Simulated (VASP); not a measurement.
## AlN: single point with LDA

AlN:

```
CELL_PARAMETERS angstrom
0.00000 2.14933 2.14933
2.14933 0.00000 2.14933
2.14933 2.14933 0.00000
ATOMIC_POSITIONS crystal
Al 0.00000 0.00000 0.00000
N 0.25000 0.25000 0.25000
```

| Item | Value |
| --- | --- |
| Program | VASP 6.6.1 |
| Task | single point |
| Functional | LDA |
| Potentials or basis | VASP PAW LDA potentials, release 64 (Al, N) |
| Cutoff | 600 eV |
| k mesh | 8 × 8 × 8 |
| Occupations | gaussian, width 0.01 eV |
| Spin | no spin polarisation |
| Dipole correction | no |
| Further INCAR settings | ALGO = Normal; EDIFF = 1e-06; NBANDS = 11 |

```
Pressure               : 7.4 GPa
Band gap on the k mesh : 3.24 eV (least direct gap 4.67 eV)
```

Levels at points of the mesh, in eV from the valence-band top:
| k point | band 1 | band 2 | band 3 | band 4 | band 5 | band 6 | band 7 | band 8 | band 9 |
| --- | --- | --- | --- | --- | --- | --- | --- | --- | --- |
| (0.00, 0.00, 0.00) | -15.11 | 0.00 | 0.00 | 0.00 | 4.67 | 12.81 | 12.81 | 12.81 | 17.91 |
| (0.50, 0.00, 0.00) | -12.84 | -6.12 | -0.49 | -0.49 | 7.71 | 10.09 | 11.26 | 11.26 | 18.39 |
| (0.50, 0.50, 0.00) | -12.13 | -5.11 | -1.84 | -1.84 | 3.24 | 8.70 | 14.41 | 16.08 | 16.08 |

It took 5.7 s on 1 thread of Intel Xeon 8481C (shared host), peak memory 0.13 GiB.

Caveat: the cell stands under pressure. A k mesh can miss the band edges.
